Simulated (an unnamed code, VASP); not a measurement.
Al30Cu in VASP and in the unnamed code

```xyz
31
Lattice="8.1000 0.0000 0.0000 0.0000 8.1000 0.0000 0.0000 0.0000 8.1000" Properties=species:S:1:pos:R:3 pbc="T T T"
Al    4.0023   -0.1057   -0.0408
Al    6.0717    2.0326    0.0152
Al    6.0799    0.0183    2.0221
Al    0.0282    0.0028    0.0155
Al    2.0186    2.0362    0.0079
Al    3.9982    4.1704   -0.0348
Al    6.0638    6.0840   -0.0117
Al    2.0103    0.0035    1.9945
Al    4.0414    2.0327    2.0027
Al    6.0799    4.0472    2.0207
Al    4.0460   -0.0041    4.0647
Al    6.0832    2.0343    4.0438
Al    6.0578   -0.0068    6.0748
Al    0.0232    4.0583    0.0138
Al    0.0003    2.0302    2.0245
Al    2.0029    4.0642    1.9985
Al    4.0036    6.0824    2.0001
Al    0.0006    0.0127    4.0432
Al    2.0038    2.0339    4.0517
Al    4.0430    4.0694    4.0622
Al    6.0458    6.0825    4.0666
Al    2.0583   -0.1059    6.1250
Al    4.0361    2.0325    6.0848
Al    6.0505    4.0752    6.0774
Al    0.0037    6.0826    2.0195
Al   -0.0014    4.0518    4.0446
Al    2.0382    6.0862    4.0595
Al    0.0182    2.0322    6.0854
Al    2.0566    4.1739    6.1210
Al    0.0178    6.0834    6.1194
Cu    1.9313    6.0768    0.0821
```

Alike in both runs: functional LDA; k mesh 3 × 3 × 3; occupations gaussian, width 0.1 eV; no spin polarisation.

The unnamed code relaxed the structure, and its values are those at the end. VASP's run is a single point on that final structure, the one shown.

```csv
,VASP,unnamed code
version,VASP 6.6.1,unnamed code
potentials or method,"VASP PAW LDA potentials, release 64 (Al, Cu)","scalar-relativistic, plane waves, PAW"
plane-wave cutoff (eV),520,420
valence electrons in the cell,101,109
```

|  | VASP | unnamed code | unnamed code less VASP |
| --- | --- | --- | --- |
| rms of the force components (eV/Å) | 0.007 | 0.008 | +0.0001 |

The unnamed code warns that its potentials were made for another functional, while VASP's fit it. LDA's correlation is that of Perdew and Zunger in VASP and of Perdew and Wang (1992) in the unnamed code. VASP's potentials hold 101 valence electrons a cell and the unnamed code's 109, so a difference there can come from the potentials and not from the codes.

Cost of the runs:

- unnamed code: 50 s of wall time on 4 threads of an Arm Neoverse V1, started by `dft run input.yaml --threads 4 --pin off --max-ram 10240MiB --backend cpu --events-out ev --progress --plain --runs-dir out`.

Each run was timed once on a host shared with other jobs, which can slow it. The unnamed code's time covers its whole relaxation, of 3 steps. The unnamed code was a development build. These times show the scale of the cost.
